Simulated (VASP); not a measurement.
AlGaN2 (an interface model), 20 atoms in the cell. The cell holds layers of an interface, 20 atoms: a = 3.096 Å, b = 3.096 Å, c = 22.493 Å, α = 90.00°, β = 90.00°, γ = 90.00°. 

```yaml
Program: VASP 6.6.1
Task: single point
Functional: PBEsol
Potentials_or_basis: VASP PAW PBE potentials, release 64 (Ga_d, Al, N)
Cutoff: 520 eV
k_mesh: 6 × 6 × 1
Occupations: fermi-dirac, width 0.05 eV
Spin: no spin polarisation
Dipole_correction: no
Further_INCAR_settings: ALGO = Normal; EDIFF = 1e-06; NBANDS = 81
```

Potentials or basis: VASP PAW PBE potentials, release 64 (Ga_d, Al, N).

Command:

```console
$ cat potpaw_PBE.64/Ga_d/POTCAR potpaw_PBE.64/Al/POTCAR potpaw_PBE.64/N/POTCAR > POTCAR
$ mpirun -np 1 vasp_std > vasp.out
```

Hardware: 1 thread of Oxide Virtual Turin-like Processor, with other jobs on the host.

**Question.** Estimate the wall time of this run.

**Answer.** Wall time 11 min on 1 thread of Oxide Virtual Turin-like Processor (shared host), peak memory 0.36 GiB. Counts: scf iterations 16, k points 16.
